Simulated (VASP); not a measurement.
# NaCI (P1) in VASP: single point with PBE

Aim: the single point of NaCI with PBE.

All numbers are computed with VASP 6.6.1; they aren't measurements. Logs are shortened: lines on timing, memory, paths and dates and some standing lists are left out, and cuts for length are marked.

## (1) The cell of the first run

The typed cell holds 3 atoms: a = 4.637 Å, b = 4.914 Å, c = 4.570 Å, α = 62.51°, β = 58.04°, γ = 55.87°.

## (2) Single point, PBE

INCAR

```
SYSTEM = NaCI
PREC = Accurate
ENCUT = 600
EDIFF = 1E-6
ISMEAR = -1
SIGMA = 0.15
LREAL = .FALSE.
LASPH = .TRUE.
NELM = 120
ALGO = Normal
ISIF = 2
LWAVE = .FALSE.
LCHARG = .FALSE.
GGA = PE
NBANDS = 16
GGA_COMPAT = .FALSE.
```

KPOINTS

```
Automatic mesh
0
Gamma
  2 2 2
  0.5 0.5 0.5
```

POSCAR

```
NaCI
1.0
    3.9337796953      2.4252365904     -0.3755955181
    4.4608077228     -2.0246280942     -0.3831565021
    2.1889808693      0.4568913383     -3.9853945456
Na I C
1 1 1
Direct
    1.0331360000     -0.0179490000      0.5764360000
    1.2885510000      0.2030750000      0.7930030000
    1.6796490000      0.8418040000      1.3157400000
```

Potentials or basis: VASP PAW PBE potentials, release 64 (Na_pv, I, C).

The run is started by

```sh
$ cat potpaw_PBE.64/Na_pv/POTCAR potpaw_PBE.64/I/POTCAR potpaw_PBE.64/C/POTCAR > POTCAR
$ mpirun -np 1 vasp_std > vasp.out
```

OUTCAR:

```text
SYSTEM = NaCI
   PREC = Accurate
   ENCUT = 600
   EDIFF = 1E-6
   ISMEAR = -1
   LREAL = .FALSE.
   LASPH = .TRUE.
   NELM = 120
   ISIF = 2
   GGA = PE

 ion  position               nearest neighbor table
   1  0.033  0.982  0.576-   3 2.35   2 2.69   2 2.69   2 2.96   2 3.11
   2  0.289  0.203  0.793-   3 2.64   1 2.69   1 2.69   1 2.96   1 3.11
   3  0.680  0.842  0.316-   1 2.35   2 2.64

  Warning from LATTYP: Got some problem with cell dimensions!
  Tried to take original basis but could not verify dimensions!
  LATTYP: Found a triclinic cell.
 ALAT       =     4.4809721514
 B/A-ratio  =     1.4576250552
 C/A-ratio  =     2.3070275212
 COS(alpha) =     0.0028424366
 COS(beta)  =     0.6604266127
 COS(gamma) =     0.7150662815

  Lattice vectors:

 A1 = (  -0.5270280275,   4.4498646846,   0.0075609840)
 A2 = (   1.6619528418,   4.9067560229,  -3.9778335616)
 A3 = (  -7.1768166196,   6.0176014405,   4.3761120317)

Analysis of symmetry for initial positions (statically):
=====================================================================
 Subroutine PRICEL returns:
 Original cell was already a primitive cell.

 Routine SETGRP: Setting up the symmetry group for a
 triclinic supercell.

 Subroutine GETGRP returns: Found  1 space group operations
 (whereof  1 operations were pure point group operations)
 out of a pool of  2 trial point group operations.

The static configuration has the point symmetry C_1 .

Analysis of symmetry for dynamics (positions and initial velocities):
=====================================================================
 Subroutine PRICEL returns:
 Original cell was already a primitive cell.

 Routine SETGRP: Setting up the symmetry group for a
 triclinic supercell.

 Subroutine GETGRP returns: Found  1 space group operations
 (whereof  1 operations were pure point group operations)
 out of a pool of  2 trial point group operations.

The dynamic configuration has the point symmetry C_1 .

 Subroutine INISYM returns: Found  1 space group operations
 (whereof  1 operations are pure point group operations),
 and found     1 'primitive' translations

----------------------------------------------------------------------------------------

                                     Primitive cell

  volume of cell :      71.0819

  direct lattice vectors                    reciprocal lattice vectors
[... 66 lines left out ...]
   ENCUT  =  600.0 eV  44.10 Ry    6.64 a.u.   9.26  9.81  9.13*2*pi/ulx,y,z
   NELM   =    120;   NELMIN=  2; NELMDL= -5     # of ELM steps
   EDIFF  = 0.1E-05   stopping-criterion for ELM
   LREAL  =      F    real-space projection
   EDIFFG = 0.1E-04   stopping-criterion for IOM
   NSW    =      0    number of steps for IOM
   IBRION =     -1    ionic relax: 0-MD 1-quasi-New 2-CG
   NFREE  =      0    steps in history (QN), initial steepest desc. (CG)
   ISIF   =      2    stress and relaxation
   ISYM   =      2    0-nonsym 1-usesym 2-fastsym
   POTIM  = 0.5000    time-step for ionic-motion
   TEBEG  =    0.0;   TEEND  =   0.0 temperature during run
   PSTRESS=    0.0 pullay stress
   NELECT =      18.0000    total number of electrons
   NUPDOWN=      -1.0000    fix difference up-down
   EMIN   =  10.00;   EMAX   =-10.00  energy-range for DOS
   EFERMI =   0.00;   METHOD = LEGACY
   ISMEAR =    -1;   SIGMA  =   0.15  broadening in eV -4-tet -1-fermi 0-gaus
   EFERMI_NEDOS =   21; number of points for ismear=-14 and -15
   IALGO  =     38    algorithm
   IMIX   =      4    mixing-type and parameters
     AMIX     =   0.40;   BMIX     =  1.00
     AMIX_MAG =   1.60;   BMIX_MAG =  1.00
  volume/ion in A,a.u.               =      23.69       159.89
  Fermi-wavevector in a.u.,A,eV,Ry     =   1.035728  1.957243 14.595424  1.072733
  Thomas-Fermi vector in A             =   2.170086
   LORBIT       =      0    0 simple, 1 ext, 2 COOP (PROOUT), +10 PAW based schemes
   GGA     = PE    functional components
   LHFCALC =     F    Hartree Fock is set to
   AEXX    =    0.0000 exact exchange contribution
   IVDW    =     0    specifies the selected vdW correction
   LEPSILON=     F    determine dielectric tensor
   LRPA    =     F    only Hartree local field effects (RPA)
 non-spin polarized calculation
  energy-cutoff  :      600.00
  volume of cell :       71.08
 maximum number of plane-waves:      2374
 NGX is ok and might be reduce to    40
   NGX = 19   NGY = 19   NGZ = 19

 number of electron      18.0000001 magnetization

 Free energy of the ion-electron system (eV)
  ---------------------------------------------------
  ext. energy  EPLUGINS =         0.00000000
  ---------------------------------------------------
  free energy    TOTEN  =        -6.74092718 eV

  energy without entropy =       -6.42595290  energy(sigma->0) =       -6.58344004

 E-fermi :   3.3421     XC(G=0):  -8.5464

 val. band max:        3.3278947486   @ k =   0.2500   0.2500   0.2500
 cond. band min:       3.3712665940   @ k =  -0.2500  -0.2500   0.2500
 fundamental gap:      0.0433718453
 Fermi energy:         3.3421390394

 k-point     1 :       0.2500    0.2500    0.2500
  band No.  band energies     occupation
      1     -20.3625      2.00000
      2     -20.3263      2.00000
      3     -20.3034      2.00000
      4     -10.4080      2.00000
      5      -5.4536      2.00000
      6      -0.1895      2.00000
[... 53 lines left out ...]
      3     -20.3078      2.00000
      4     -10.1711      2.00000
      5      -5.6179      2.00000
      6      -0.8684      2.00000
[... 8 lines left out ...]
     15      11.8658      0.00000
     16      12.6104      0.00000

------------------------ aborting loop because EDIFF is reached ----------------------------------------

  FORCE on cell =-STRESS in cart. coord.  units (eV):
  Direction    XX          YY          ZZ          XY          YZ          ZX
  --------------------------------------------------------------------------------------
  -------------------------------------------------------------------------------------
  Total        3.2679479      2.1809751      0.8486159      2.9929292     -0.7366864      1.9058309
  in kB       73.6591001     49.1588829     19.1276861     67.4602163    -16.6048118     42.9571695
  external PRESSURE =      47.3152230 kB  Pullay stress =       0.0000000 kB

 VOLUME and BASIS-vectors are now :
 -----------------------------------------------------------------------------
  energy-cutoff  :      600.00
  volume of cell :       71.08
      direct lattice vectors                 reciprocal lattice vectors
     3.933779695  2.425236590 -0.375595518     0.115978859  0.238307448  0.091021380
     4.460807723 -2.024628094 -0.383156502     0.133563011 -0.208991089  0.049400543
     2.188980869  0.456891338 -3.985394546    -0.023770965 -0.002366369 -0.264243690

 POSITION                                       TOTAL-FORCE (eV/Angst)
 -----------------------------------------------------------------------------------
      5.77290     -1.64456     -2.68605        -0.783675      0.228828      0.223963
      3.77684      0.65097     -3.34662        -0.190248     -0.173801      0.583419
      7.11986      0.08823     -1.83616         0.973923     -0.055027     -0.807382
 -----------------------------------------------------------------------------------
    total drift:                               -0.000223     -0.000243     -0.000371

  FREE ENERGIE OF THE ION-ELECTRON SYSTEM (eV)
  ---------------------------------------------------
  free  energy   TOTEN  =        -6.7409271833 eV

  energy  without entropy=       -6.4259529019  energy(sigma->0) =       -6.58344004
```

OSZICAR:

```text
N       E                     dE             d eps       ncg     rms          rms(c)
DAV:   1     0.109970867920E+03    0.10997E+03   -0.94138E+03   128   0.118E+03
DAV:   2     0.180345766427E+01   -0.10817E+03   -0.10365E+03   144   0.262E+02
DAV:   3    -0.698478199423E+01   -0.87882E+01   -0.85436E+01   176   0.683E+01
DAV:   4    -0.718720763875E+01   -0.20243E+00   -0.20229E+00   160   0.111E+01
DAV:   5    -0.718953679763E+01   -0.23292E-02   -0.23291E-02   192   0.112E+00    0.500E+00
DAV:   6    -0.678853886348E+01    0.40100E+00   -0.13249E+00   144   0.639E+00    0.258E+00
DAV:   7    -0.674465299789E+01    0.43886E-01   -0.22243E-01   136   0.262E+00    0.209E+00
DAV:   8    -0.674206121947E+01    0.25918E-02   -0.53963E-02   152   0.136E+00    0.526E-01
DAV:   9    -0.674026257076E+01    0.17986E-02   -0.87282E-03   176   0.547E-01    0.219E-01
DAV:  10    -0.674084411515E+01   -0.58154E-03   -0.13310E-03   144   0.215E-01    0.435E-02
DAV:  11    -0.674089919945E+01   -0.55084E-04   -0.64299E-05   160   0.506E-02    0.252E-02
DAV:  12    -0.674092459070E+01   -0.25391E-04   -0.27587E-05   144   0.287E-02    0.620E-03
DAV:  13    -0.674092652598E+01   -0.19353E-05   -0.21441E-06   168   0.841E-03    0.280E-03
DAV:  14    -0.674092718327E+01   -0.65729E-06   -0.11795E-06   136   0.570E-03
   1 F= -.67409272E+01 E0= -.65834400E+01  d E =-.314974E+00
```

stdout:

```text
POSCAR found type information on POSCAR NaI C
 POSCAR found :  3 types and       3 ions
 scaLAPACK will be used
 LDA part: xc-table for (Slater+PW92), standard interpolation
 POSCAR, INCAR and KPOINTS ok, starting setup
 FFT: planning ... GRIDC
 FFT: planning ... GRID_SOFT
 FFT: planning ... GRID
 WAVECAR not read
 entering main loop
```

Run time: 17 s. Hardware: 1 thread of Intel Xeon 8259CL, shared host; peak memory 0.23 GiB.

What came out:

| Property | Result |
| --- | --- |
| Free energy | -6.7409 eV |
| Pressure | 4.7 GPa |
| Largest force | 1.266 eV/Å |
| Band gap on the k mesh | zero (band 9 reaches 3.37 eV, above the bottom of band 10 at 3.33 eV) |

Forces on the atoms (eV/Å):
```
Na  -0.784  0.229  0.224
I   -0.190 -0.174  0.583
C    0.974 -0.055 -0.807
```

Stress tensor (GPa, compression positive):
```
 7.37  6.75  4.30
 6.75  4.92 -1.66
 4.30 -1.66  1.91
```

Caveat: the k points lie up to 0.88 Å⁻¹ apart; spin-orbit coupling is left out, which moves the levels of the heavy elements; forces of over 1 eV/Å act on the atoms, so gaps and moduli don't describe the material at rest.
